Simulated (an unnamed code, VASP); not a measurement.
**One calculation of Ta2N, two programs**

```
Ta N
1.0
     3.06184   -0.21433    0.00000
    -1.71653    2.75880    0.00000
     0.00000    0.00000    5.12226
Ta N
2 1
Direct
  0.66667 0.33333 0.74669
  0.33333 0.66667 0.25331
  0.00000 0.00000 0.00000
```

Change from the starting cell: engineering shear strain xy -0.1400, normal strain along z +0.0700.

Alike in both runs: task single point; functional LDA; k mesh 15 × 15 × 8; occupations gaussian, width 0.15 eV; no spin polarisation.

|  | VASP | unnamed code |
| --- | --- | --- |
| version | VASP 6.6.1 | unnamed code |
| potentials or method | VASP PAW LDA potentials, release 64 (Ta_sv_GW, N) | scalar-relativistic, plane waves, PAW |
| plane-wave cutoff (eV) | 700 | 520 |
| valence electrons in the cell | 31 | 31 |

|  | VASP | unnamed code | unnamed code less VASP |
| --- | --- | --- | --- |
| gap on the k mesh at the Fermi level (eV) | none | none | - |
| pressure (GPa) | -13.2 | -13.9 | -0.68 |
| traceless stress, the component that is largest in VASP (GPa) | 18.88 | 18.81 | -0.072 |
| rms of the force components (eV/Å) | 0.212 | 0.194 | -0.0180 |

The unnamed code warns that its potentials were made for another functional, while VASP's fit it. LDA's correlation is that of Perdew and Zunger in VASP and of Perdew and Wang (1992) in the unnamed code. Atom by atom the forces differ by 0.018 eV/Å (rms over components). A gap of «none» marks a metal or a gap that the smearing closes.

Spin-orbit coupling is off throughout.

How long it took:

- unnamed code: 59 s of wall time on 2 threads of an Arm Neoverse N1, started by `dft run input.yaml --threads 2 --pin off --max-ram 4096MiB --backend cpu --events-out ev --progress --plain --runs-dir out`.

Each time is that of a single run on a shared host, so it is rough. A run may also have computed things that aren't shown. The unnamed code was a development build.
